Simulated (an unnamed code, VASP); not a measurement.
# Two plane-wave programs on Ta2Bi

File INCAR:

```
PREC = Accurate
ENCUT = 600
EDIFF = 1E-6
ISMEAR = -1
SIGMA = 0.0109
LREAL = False
LASPH = True
NELM = 80
ALGO = Normal
ISIF = 3
LWAVE = False
LCHARG = False
GGA = PS
IBRION = 2
NSW = 60
EDIFFG = -0.01
```

KPOINTS

```
regular mesh
0
Gamma
  4 4 3
```

POSCAR

```
Ta2Bi
1.0
    5.0285870000      0.0000000000      0.0000000000
   -2.5142930000      4.3548880000      0.0000000000
    0.0000000000      0.0000000000      6.0056530000
Ta Bi
4 2
Direct
    0.0000000000      0.0000000000      0.0000000000
    0.0000000000      0.0000000000      0.5000000000
    0.3333000000      0.6667000000      0.7500000000
    0.6666000000      0.3333000000      0.2500000000
    0.3333000000      0.6667000000      0.2500000000
    0.6666000000      0.3333000000      0.7500000000
```

Input for the unnamed code:

```yaml
crystal:
  lattice:
    - [5.028587, 0.0, 0.0]
    - [-2.514293, 4.354888, 0.0]
    - [0.0, 0.0, 6.005653]
  atoms:
    - { symbol: Ta, position: [0.0, 0.0, 0.0] }
    - { symbol: Ta, position: [0.0, 0.0, 0.5] }
    - { symbol: Ta, position: [0.3333, 0.6667, 0.75] }
    - { symbol: Ta, position: [0.6666, 0.3333, 0.25] }
    - { symbol: Bi, position: [0.3333, 0.6667, 0.25] }
    - { symbol: Bi, position: [0.6666, 0.3333, 0.75] }
  symmetry: { tolerance: 0.0003 }
kpoints:
  mp_grid: { grid: [4, 4, 3], shift: [0, 0, 0] }
magnetization:
  spin_polarized: false
scf:
  occupations: { method: fermi_dirac, width: 0.0109 }
hamiltonian:
  pseudopotentials: { kind: paw }
  xc: pbesol
basis:
  ecutwfc: 420
  ecutrho_ratio: 4
  xc_grid: 3
output:
  forces: true
  stress: true
  eigenvalues: true
relax:
  max_steps: 40
  cell: {}
```

Alike in both runs: task relaxation of cell and atoms; functional PBEsol; k mesh 4 × 4 × 3; occupations fermi-dirac, width 0.0109 eV; no spin polarisation.

|  | VASP | unnamed code |
| --- | --- | --- |
| version | VASP 6.6.1 | unnamed code |
| potentials or method | VASP PAW PBE potentials, release 64 (Ta_pv, Bi_d) | PAW plane waves |
| plane-wave cutoff (eV) | 600 | 420 |
| valence electrons in the cell | 74 | 82 |

VASP gave:

| Property | Result |
| --- | --- |
| gap on the k mesh at the Fermi level, each at its own relaxed structure (eV) | none |
| relaxed volume (Å³/atom) | 19.79 |
| relaxed length of the cell vector where the two differ most in proportion (Å) | 4.906 |

Task: Which values does the unnamed code return?

Result: gap on the k mesh at the Fermi level, each at its own relaxed structure (eV): none; relaxed volume (Å³/atom): 19.77; relaxed length of the cell vector where the two differ most in proportion (Å): 4.903.

VASP's potentials were made for PBE, not for PBEsol. A gap of «none» marks a metal or a gap that the smearing closes. VASP's potentials hold 74 valence electrons a cell and the unnamed code's 82, so a difference there can come from the potentials and not from the codes. The unnamed code's warnings: structure snapped to symmetry.

The k mesh is coarse, so the values compare programs but aren't converged. Neither program's run includes spin-orbit coupling.

Time and hardware:

- unnamed code: 20 s of wall time on 1 thread of an Intel Xeon Platinum 8259CL (Skylake/Cascade Lake), started by `dft run input.yaml --threads 1 --pin off --max-ram 2560MiB --backend cpu --events-out ev --progress --plain --runs-dir out`.

Each run was timed once on a shared host, so it is rough. The unnamed code's time covers its whole relaxation, of 5 steps. The unnamed code was a development build.
